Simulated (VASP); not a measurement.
Set up this calculation in VASP 6.6.1, as the native input.

* Task: relaxation of volume and atoms at fixed shape
* Functional: PBEsol
* Potentials or basis: VASP PAW PBE potentials, release 64 (Mg)
* Cutoff: 600 eV
* k mesh: 7 × 7 × 4
* Occupations: methfessel-paxton, width 0.02 eV
* Spin: no spin polarisation
* Dipole correction: no
* Further INCAR settings: ALGO = Normal; EDIFF = 1e-07; IBRION = 2; EDIFFG = -0.01; NSW = 80; ISIF = 8

The structure of Mg lies in POSCAR:

```
Mg
1.0
    3.2093000000      0.0000000000      0.0000000000
   -1.6046500000      2.7793400000      0.0000000000
    0.0000000000      0.0000000000      5.2103000000
Mg
2
Direct
    0.3333333333      0.6666666667      0.2500000000
    0.6666666667      0.3333333333      0.7500000000
```

These files were run (other wordings do the same):

INCAR

```
ALGO     = Normal         # electronic algorithm
EDIFF    = 1E-7           # SCF threshold, eV
EDIFFG   = -0.01          # ionic threshold
ENCUT    = 600            # plane-wave cutoff, eV
GGA      = PS             # functional
GGA_COMPAT= F            
IBRION   = 2              # ionic algorithm
ISIF     = 8              # what is computed and relaxed
ISMEAR   = 1              # smearing method
LASPH    = T              # aspherical terms in the spheres
LCHARG   = F              # write CHGCAR
LREAL    = F              # projectors in reciprocal space
LWAVE    = F              # write WAVECAR
NELM     = 120            # most SCF steps
NELMIN   = 4            
NSW      = 80             # ionic steps
PREC     = Accurate       # precision mode
SIGMA    = 0.02           # smearing width, eV
```

KPOINTS

```
k-points
0
Gamma
  7 7 4
```

Potentials or basis: VASP PAW PBE potentials, release 64 (Mg).

Command:

```sh
$ cat potpaw_PBE.64/Mg/POTCAR > POTCAR
$ mpirun -np 1 vasp_std > vasp.out
```

Results of the run:

* Relaxed volume: 22.62 Å³/atom
* Relaxed cell: a = 3.180 Å, b = 3.180 Å, c = 5.164 Å, α = 90.00°, β = 90.00°, γ = 120.00°
* Space group after relaxing (to 0.1 Å): P6_3/mmc (No. 194)
* Energy gained by relaxing: 2.0 meV/atom
* Ionic steps: 3
* Pressure after relaxing: 0.0 GPa
* Band gap on the k mesh: zero (bands 2 and 3 overlap by 2.02 eV)

Caveat: the PAW data sets were made with another functional, which shifts forces and pressure a little.

Wall time 24 s on 1 thread of Intel(R) Xeon(R) 6975P-C (Granite Rapids), on a shared host, peak memory 0.18 GiB.
